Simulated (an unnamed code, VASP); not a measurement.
**One calculation of Sb, two programs**

The input POSCAR:

```
Sb
1.0
    0.0000000000      2.3712425216      2.3712425216
    2.3712425216      0.0000000000      2.3712425216
    2.3712425216      2.3712425216      0.0000000000
Sb
1
Direct
    0.0000000000      0.0000000000      0.0000000000
```

INCAR.step1

```
  ALGO = Normal
  EDIFF = 1E-5
  ENCUT = 600
  GGA = PE
  ISMEAR = -1
  LASPH = T
  LCHARG = F
  LREAL = F
  LWAVE = T
  NBANDS = 8
  NELM = 80
  PREC = Accurate
  SIGMA = 0.05
```

INCAR.step2

```
  AEXX = 1.0
  AGGAC = 0.0
  ALDAC = 0.0
  ALGO = Normal
  EDIFF = 1E-6
  EDIFFG = -0.01
  ENCUT = 600
  GGA = PE
  IBRION = 2
  ISIF = 3
  ISMEAR = -1
  ISTART = 1
  LASPH = T
  LCHARG = F
  LHFCALC = T
  LREAL = F
  LWAVE = F
  NELM = 80
  NSW = 60
  PREC = Accurate
  PRECFOCK = Normal
  SIGMA = 0.05
```

KPOINTS

```
k-points
0
Gamma
  5 5 5
```

input.yaml

```yaml
crystal:
  lattice:
    - [0.0, 2.3712425216, 2.3712425216]
    - [2.3712425216, 0.0, 2.3712425216]
    - [2.3712425216, 2.3712425216, 0.0]
  atoms:
    - { symbol: Sb, position: [0.0, 0.0, 0.0] }
hamiltonian:
  xc: hf
  pseudopotentials: { kind: paw }
kpoints:
  mp_grid: { grid: [5, 5, 5] }
scf:
  occupations: { method: fermi_dirac, width: 0.05 }
output:
  forces: true
  stress: true
  eigenvalues: true
relax:
  f_tol: 0.01
  max_steps: 40
  cell: { stress_tol: 0.05 }
```

Alike in both runs: task relaxation of cell and atoms; functional HF; k mesh 5 × 5 × 5; occupations fermi-dirac, width 0.05 eV; no spin polarisation.

|  | VASP | unnamed code |
| --- | --- | --- |
| version | VASP 6.6.1 | unnamed code |
| potentials or method | VASP PAW PBE potentials, release 64 (Sb) | unnamed-code PAW |
| plane-wave cutoff (eV) | 600 | 420 |
| valence electrons in the cell | 5 | 15 |

VASP gave:

* gap on the k mesh at the Fermi level, each at its own relaxed structure (eV): none
* relaxed volume (Å³/atom): 18.21
* relaxed cell length with the largest relative difference (Å): 2.953

Task: Which values does the unnamed code return?

Result: gap on the k mesh at the Fermi level, each at its own relaxed structure (eV): none; relaxed volume (Å³/atom): 28.83; relaxed cell length with the largest relative difference (Å): 3.442.

VASP's potentials were made for PBE, not for HF. A gap of «none» marks a metal or a gap that the smearing closes. One of these differences is far larger than is usual between the two programs; its cause wasn't traced. VASP's potentials hold 5 valence electrons a cell and the unnamed code's 15, so a difference there can come from the potentials and not from the codes.

The k mesh is coarse, so the values compare programs but aren't converged. Neither program's run includes spin-orbit coupling. Noted on VASP's run: the volume moved by over 15 %. Noted on the unnamed code's run: the plane-wave basis is chosen anew once the cell has moved, so the energies of steps on either side of that aren't comparable.

Time and hardware:

|  | VASP | unnamed code |
| --- | --- | --- |
| wall time | not given | 60 s |
| run on | 1 core | 2 threads |
| processor | Intel Xeon Platinum 8488C (Sapphire Rapids) | AMD EPYC 7R13 (Zen 3) |
| GPUs | none | 1 NVIDIA H100 GPU |
| launch command | `mpirun -np 1 vasp_std > vasp.out` | not recorded |

Each time is that of a single run on a host shared with other jobs, which can slow it. The unnamed code's time covers its whole relaxation, of 5 steps. The unnamed code was a development build.
